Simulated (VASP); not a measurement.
Here is a VASP 6.6.1 calculation.

File POSCAR:

```
LiH
1.0
    0.0000000000      2.0367500000      2.0367500000
    2.0367500000      0.0000000000      2.0367500000
    2.0367500000      2.0367500000      0.0000000000
Li H
1 1
Direct
    0.0000000000      0.0000000000      0.0000000000
    0.5000000000      0.5000000000      0.5000000000
```

Contents of INCAR.step1:

```
ALGO     = Normal         # electronic algorithm
EDIFF    = 1E-5           # SCF threshold, eV
ENCUT    = 830            # plane-wave cutoff, eV
GGA      = PE             # functional
GGA_COMPAT= F            
ISMEAR   = 0              # smearing method
LASPH    = T              # aspherical terms in the spheres
LCHARG   = F              # write CHGCAR
LREAL    = F              # projectors in reciprocal space
LWAVE    = T              # write WAVECAR
NBANDS   = 9              # bands
NELM     = 120            # most SCF steps
PREC     = Accurate       # precision mode
SIGMA    = 0.01           # smearing width, eV
```

File INCAR.step2:

```
ALGO     = Normal         # electronic algorithm
EDIFF    = 1E-6           # SCF threshold, eV
ENCUT    = 830            # plane-wave cutoff, eV
GGA_COMPAT= F            
ISIF     = 2              # what is computed and relaxed
ISMEAR   = 0              # smearing method
ISTART   = 1            
LASPH    = T              # aspherical terms in the spheres
LCHARG   = F              # write CHGCAR
LMIXTAU  = T            
LREAL    = F              # projectors in reciprocal space
LWAVE    = F              # write WAVECAR
METAGGA  = R2SCAN         # meta-GGA
NBANDS   = 9              # bands
NELM     = 120            # most SCF steps
PREC     = Accurate       # precision mode
SIGMA    = 0.01           # smearing width, eV
```

File KPOINTS:

```
k-points
0
Gamma
  8 8 8
```

Potentials or basis: VASP PAW PBE potentials, release 64 (Li_sv, H).

The run is started by

```console
$ cat potpaw_PBE.64/Li_sv/POTCAR potpaw_PBE.64/H/POTCAR > POTCAR
$ cp INCAR.step1 INCAR
$ mpirun -np 1 vasp_std > vasp.out
$ cp INCAR.step2 INCAR
$ mpirun -np 1 vasp_std > vasp.out
```

What does it give for the band gap on the k mesh?

3.60 eV.

What does it give for the pressure?

-1.8 GPa.

Caveat: the PAW data sets were made with another functional, which shifts forces and pressure a little. r2SCAN opens gaps a little over a GGA but as a rule still falls short of measured ones.

Timing: the r2SCAN single point behind this (2 atoms in its input) took 31 s of wall time on one MPI rank of Intel Xeon 8481C. The host was shared, so the time is rough.
